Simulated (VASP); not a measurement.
# MgZn3Te4 (P-43m) in VASP: notebook, part 2 of 3

VASP 6.6.1. Earlier steps stand in the parts before.

### Step 3. Single point, PBE

INCAR reads:

```
SYSTEM = MgZn3Te4
PREC     = Accurate       ! precision mode
ENCUT    = 600            ! plane-wave cutoff, eV
EDIFF    = 1E-6           ! SCF threshold, eV
ISMEAR   = 0              ! smearing method
SIGMA    = 0.02           ! smearing width, eV
LREAL    = .False.        ! projectors in reciprocal space
LASPH    = .True.         ! aspherical terms in the spheres
NELM     = 120            ! most SCF steps
ALGO     = Normal         ! electronic algorithm
ISIF     = 2              ! what is computed and relaxed
LWAVE    = .False.        ! write WAVECAR
LCHARG   = .False.        ! write CHGCAR
GGA      = PE             ! functional
NBANDS   = 41             ! bands
GGA_COMPAT= .False.
```

KPOINTS reads:

```
Automatic mesh
0
Gamma
  6 6 6
  0 0 0
```

POSCAR reads:

```
MgZn3Te4
1.0
    6.2645666000      0.0000000000      0.0000000000
    0.0000000000      6.2645666000      0.0000000000
    0.0000000000      0.0000000000      6.2645666000
Mg Zn Te
1 3 4
Direct
    0.0000000000      0.0000000000      0.0000000000
    0.0000000000      0.5000000000      0.5000000000
    0.5000000000      0.0000000000      0.5000000000
    0.5000000000      0.5000000000      0.0000000000
    0.2567380000      0.2567380000      0.7432620000
    0.2567380000      0.7432620000      0.2567380000
    0.7432620000      0.2567380000      0.2567380000
    0.7432620000      0.7432620000      0.7432620000
```

Potentials or basis: VASP PAW PBE potentials, release 64 (Mg, Zn, Te).

Run with:

```bash
cat potpaw_PBE.64/Mg/POTCAR potpaw_PBE.64/Zn/POTCAR potpaw_PBE.64/Te/POTCAR > POTCAR
mpirun -np 1 vasp_std > vasp.out
```

OUTCAR:

```text
SYSTEM = MgZn3Te4
   PREC = Accurate
   ENCUT = 600
   EDIFF = 1E-6
   ISMEAR = 0
   LREAL = .False.
   LASPH = .True.
   NELM = 120
   ISIF = 2
   GGA = PE

 ion  position               nearest neighbor table
   1  0.000  0.000  0.000-   5 2.79   6 2.79   7 2.79   8 2.79
   2  0.000  0.500  0.500-   5 2.69   6 2.69   7 2.69   8 2.69
   3  0.500  0.000  0.500-   5 2.69   6 2.69   7 2.69   8 2.69
   4  0.500  0.500  0.000-   5 2.69   6 2.69   7 2.69   8 2.69
   5  0.257  0.257  0.743-   2 2.69   3 2.69   4 2.69   1 2.79
   6  0.257  0.743  0.257-   2 2.69   3 2.69   4 2.69   1 2.79
   7  0.743  0.257  0.257-   2 2.69   3 2.69   4 2.69   1 2.79
   8  0.743  0.743  0.743-   2 2.69   3 2.69   4 2.69   1 2.79

  LATTYP: Found a simple cubic cell.
 ALAT       =     6.2645666000

  Lattice vectors:

 A1 = (   6.2645666000,   0.0000000000,   0.0000000000)
 A2 = (   0.0000000000,   6.2645666000,   0.0000000000)
 A3 = (   0.0000000000,   0.0000000000,   6.2645666000)

Analysis of symmetry for initial positions (statically):
=====================================================================
 Subroutine PRICEL returns:
 Original cell was already a primitive cell.

 Routine SETGRP: Setting up the symmetry group for a
 simple cubic supercell.

 Subroutine GETGRP returns: Found 24 space group operations
 (whereof 24 operations were pure point group operations)
 out of a pool of 48 trial point group operations.

The static configuration has the point symmetry T_d .

Analysis of symmetry for dynamics (positions and initial velocities):
=====================================================================
 Subroutine PRICEL returns:
 Original cell was already a primitive cell.

 Routine SETGRP: Setting up the symmetry group for a
 simple cubic supercell.

 Subroutine GETGRP returns: Found 24 space group operations
 (whereof 24 operations were pure point group operations)
 out of a pool of 48 trial point group operations.

The dynamic configuration has the point symmetry T_d .

 Subroutine INISYM returns: Found 24 space group operations
 (whereof 24 operations are pure point group operations),
 and found     1 'primitive' translations

----------------------------------------------------------------------------------------

                                     Primitive cell

  volume of cell :     245.8516

  direct lattice vectors                    reciprocal lattice vectors
     6.264566600  0.000000000  0.000000000     0.159627962  0.000000000  0.000000000
     0.000000000  6.264566600  0.000000000     0.000000000  0.159627962  0.000000000
     0.000000000  0.000000000  6.264566600     0.000000000  0.000000000  0.159627962

  length of vectors
     6.264566600  6.264566600  6.264566600     0.159627962  0.159627962  0.159627962

  position of ions in fractional coordinates (direct lattice)
     0.000000000  0.000000000  0.000000000
     0.000000000  0.500000000  0.500000000
     0.500000000  0.000000000  0.500000000
     0.500000000  0.500000000  0.000000000
     0.256738000  0.256738000  0.743262000
     0.256738000  0.743262000  0.256738000
     0.743262000  0.256738000  0.256738000
     0.743262000  0.743262000  0.743262000

  ion indices of the primitive-cell ions
   primitive index   ion index
[... 39 lines left out ...]
  0.333333  0.000000  0.000000      6.000000
  0.500000  0.000000  0.000000      3.000000
  0.166667  0.166667  0.000000     12.000000
  0.333333  0.166667  0.000000     24.000000
[... 12 lines left out ...]
  0.500000  0.500000  0.333333      6.000000
  0.500000  0.500000  0.500000      1.000000
   k-points           NKPTS =     20   k-points in BZ     NKDIM =     20   number of bands    NBANDS=     41
   number of dos      NEDOS =    301   number of ions     NIONS =      8
   total plane-waves  NPLWV = 125000
   dimension x,y,z NGX =    50 NGY =   50 NGZ =   50
   dimension x,y,z NGXF=   100 NGYF=  100 NGZF=  100
   ions per type =               1   3   4
   NGX,Y,Z   is equivalent  to a cutoff of  13.27, 13.27, 13.27 a.u.
   NGXF,Y,Z  is equivalent  to a cutoff of  26.54, 26.54, 26.54 a.u.
 SYSTEM =  MgZn3Te4
   PREC   = accura    normal or accurate (medium, high low for compatibility)
   ISTART =      0    job   : 0-new  1-cont  2-samecut
   ICHARG =      2    charge: 1-file 2-atom 10-const
   ISPIN  =      1    spin polarized calculation?
   LNONCOLLINEAR =      F non collinear calculations
   LSORBIT =      F    spin-orbit coupling
   LASPH  =      T    aspherical Exc in radial PAW
   ENCUT  =  600.0 eV  44.10 Ry    6.64 a.u.  12.51 12.51 12.51*2*pi/ulx,y,z
   NELM   =    120;   NELMIN=  2; NELMDL= -5     # of ELM steps
   EDIFF  = 0.1E-05   stopping-criterion for ELM
   LREAL  =      F    real-space projection
   EDIFFG = 0.1E-04   stopping-criterion for IOM
   NSW    =      0    number of steps for IOM
   IBRION =     -1    ionic relax: 0-MD 1-quasi-New 2-CG
   NFREE  =      0    steps in history (QN), initial steepest desc. (CG)
   ISIF   =      2    stress and relaxation
   ISYM   =      2    0-nonsym 1-usesym 2-fastsym
   POTIM  = 0.5000    time-step for ionic-motion
   TEBEG  =    0.0;   TEEND  =   0.0 temperature during run
   PSTRESS=    0.0 pullay stress
   NELECT =      62.0000    total number of electrons
   NUPDOWN=      -1.0000    fix difference up-down
   EMIN   =  10.00;   EMAX   =-10.00  energy-range for DOS
   EFERMI =   0.00;   METHOD = LEGACY
   ISMEAR =     0;   SIGMA  =   0.02  broadening in eV -4-tet -1-fermi 0-gaus
   EFERMI_NEDOS =   21; number of points for ismear=-14 and -15
   IALGO  =     38    algorithm
   IMIX   =      4    mixing-type and parameters
     AMIX     =   0.40;   BMIX     =  1.00
     AMIX_MAG =   1.60;   BMIX_MAG =  1.00
  volume/ion in A,a.u.               =      30.73       207.39
  Fermi-wavevector in a.u.,A,eV,Ry     =   1.034303  1.954549 14.555271  1.069782
  Thomas-Fermi vector in A             =   2.168591
   LORBIT       =      0    0 simple, 1 ext, 2 COOP (PROOUT), +10 PAW based schemes
   GGA     = PE    functional components
   LHFCALC =     F    Hartree Fock is set to
   AEXX    =    0.0000 exact exchange contribution
   IVDW    =     0    specifies the selected vdW correction
   LEPSILON=     F    determine dielectric tensor
   LRPA    =     F    only Hartree local field effects (RPA)
 non-spin polarized calculation
 Gauss-broadening in eV      SIGMA  =   0.02
  energy-cutoff  :      600.00
  volume of cell :      245.85
 maximum number of plane-waves:      8260
   NGX = 25   NGY = 25   NGZ = 25

 number of electron      62.0000077 magnetization

 Free energy of the ion-electron system (eV)
  ---------------------------------------------------
  ext. energy  EPLUGINS =         0.00000000
  ---------------------------------------------------
  free energy    TOTEN  =       -21.86713793 eV

  energy without entropy =      -21.86713793  energy(sigma->0) =      -21.86713793

 E-fermi :   2.6592     XC(G=0):  -8.4991

 val. band max:        2.5279341829   @ k =   0.0000   0.0000   0.0000
 cond. band min:       3.7657199083   @ k =   0.0000   0.0000   0.0000
 fundamental gap:      1.2377857254
 Fermi energy:         2.6592475167

 k-point     1 :       0.0000    0.0000    0.0000
  band No.  band energies     occupation
      1      -8.6358      2.00000
      2      -7.6359      2.00000
      3      -7.6359      2.00000
      4      -7.6359      2.00000
      5      -4.0303      2.00000
      6      -4.0303      2.00000
[... 869 lines left out ...]
     40       7.6481      0.00000
     41       7.8749      0.00000

------------------------ aborting loop because EDIFF is reached ----------------------------------------

  FORCE on cell =-STRESS in cart. coord.  units (eV):
  Direction    XX          YY          ZZ          XY          YZ          ZX
  --------------------------------------------------------------------------------------
  -------------------------------------------------------------------------------------
  Total        0.0357074      0.0357074      0.0357074     -0.0000000     -0.0000000      0.0000000
  in kB        0.2326993      0.2326993      0.2326993     -0.0000000     -0.0000000      0.0000000
  external PRESSURE =       0.2326993 kB  Pullay stress =       0.0000000 kB

 VOLUME and BASIS-vectors are now :
 -----------------------------------------------------------------------------
  energy-cutoff  :      600.00
  volume of cell :      245.85
      direct lattice vectors                 reciprocal lattice vectors
     6.264566600  0.000000000  0.000000000     0.159627962  0.000000000  0.000000000
     0.000000000  6.264566600  0.000000000     0.000000000  0.159627962  0.000000000
     0.000000000  0.000000000  6.264566600     0.000000000  0.000000000  0.159627962

 POSITION                                       TOTAL-FORCE (eV/Angst)
 -----------------------------------------------------------------------------------
      0.00000      0.00000      0.00000         0.000000      0.000000      0.000000
      0.00000      3.13228      3.13228         0.000000      0.000000      0.000000
      3.13228      0.00000      3.13228         0.000000      0.000000      0.000000
      3.13228      3.13228      0.00000         0.000000      0.000000      0.000000
      1.60835      1.60835      4.65621        -0.004490     -0.004490      0.004490
      1.60835      4.65621      1.60835        -0.004490      0.004490     -0.004490
      4.65621      1.60835      1.60835         0.004490     -0.004490     -0.004490
      4.65621      4.65621      4.65621         0.004490      0.004490      0.004490
 -----------------------------------------------------------------------------------
    total drift:                               -0.000000     -0.000000     -0.000000

  FREE ENERGIE OF THE ION-ELECTRON SYSTEM (eV)
  ---------------------------------------------------
  free  energy   TOTEN  =       -21.8671379342 eV

  energy  without entropy=      -21.8671379342  energy(sigma->0) =      -21.86713793
```

It took 4.1 min on 1 thread of Oxide Virtual Turin-like, shared host; peak memory 0.46 GiB.

Results:

```yaml
Free_energy: -21.8671 eV
Pressure: 0.0 GPa
Largest_force: 0.008 eV/Å
Band_gap_on_the_k_mesh: 1.24 eV
```

Forces in eV/Å, atoms in the order of the input:
```
Mg   0.000  0.000  0.000
Zn   0.000  0.000  0.000
Zn   0.000  0.000  0.000
Zn   0.000  0.000  0.000
Te  -0.004 -0.004  0.004
Te  -0.004  0.004 -0.004
Te   0.004 -0.004 -0.004
Te   0.004  0.004  0.004
```

Levels at points of the mesh, in eV from the valence-band top:
| k point | band 29 | band 30 | band 31 | band 32 | band 33 | band 34 |
| --- | --- | --- | --- | --- | --- | --- |
| (0.00, 0.00, 0.00) | 0.00 | 0.00 | 0.00 | 1.24 | 2.40 | 2.40 |
| (0.50, 0.00, 0.00) | -1.18 | -0.90 | -0.90 | 2.77 | 3.11 | 3.70 |
| (0.50, 0.50, 0.00) | -0.74 | -0.71 | -0.71 | 3.13 | 3.13 | 3.38 |
| (0.50, 0.50, 0.50) | -0.67 | -0.67 | -0.67 | 1.79 | 1.79 | 1.79 |

Caveat: spin-orbit coupling is left out, which moves the levels of the heavy elements.

### Step 4. Single point, LDA

INCAR reads:

```
SYSTEM = MgZn3Te4
ALGO = Normal ; EDIFF = 1E-6
ENCUT = 600 ; GGA_COMPAT = .False.
ISIF = 2 ; ISMEAR = 0
LASPH = .True. ; LCHARG = .False.
LREAL = .False. ; LWAVE = .False.
NBANDS = 41 ; NELM = 120
PREC = Accurate ; SIGMA = 0.02
```

KPOINTS reads:

```
k-points
0
Gamma
  6 6 6
  0 0 0
```

POSCAR is that of step 3.

Potentials or basis: VASP PAW LDA potentials, release 64 (Mg, Zn, Te).

Run with:

```bash
cat potpaw_LDA.64/Mg/POTCAR potpaw_LDA.64/Zn/POTCAR potpaw_LDA.64/Te/POTCAR > POTCAR
mpirun -np 1 vasp_std > vasp.out
```

Wall time 4.2 min (1 thread of Oxide Virtual Turin-like, shared host); peak memory 0.38 GiB.

The run converged. Its results:

- Free energy: -26.3902 eV
- Pressure: -3.5 GPa
- Largest force: 0.119 eV/Å
- Band gap on the k mesh: 1.05 eV

Forces in eV/Å, atoms in the order of the input:
```
Mg   0.000  0.000  0.000
Zn   0.000  0.000  0.000
Zn   0.000  0.000  0.000
Zn   0.000  0.000  0.000
Te   0.069  0.069 -0.069
Te   0.069 -0.069  0.069
Te  -0.069  0.069  0.069
Te  -0.069 -0.069 -0.069
```

Levels at points of the mesh, in eV from the valence-band top:
```tsv
k point	band 27	band 28	band 29	band 30	band 31	band 32	band 33	band 34	band 35	band 36
(0.00, 0.00, 0.00)	-1.78	-1.78	0.00	0.00	0.00	1.05	2.29	2.29	2.45	2.45
(0.50, 0.00, 0.00)	-2.19	-1.19	-1.19	-0.91	-0.91	2.66	3.01	3.56	3.58	4.39
(0.50, 0.50, 0.00)	-2.09	-0.85	-0.76	-0.71	-0.71	3.02	3.02	3.28	3.86	5.16
(0.50, 0.50, 0.50)	-0.69	-0.69	-0.68	-0.68	-0.68	1.65	1.65	1.65	2.90	4.96
```

Caveat: the cell stands under tension; spin-orbit coupling is left out, which moves the levels of the heavy elements.

(Part 2 of 3 ends here.)
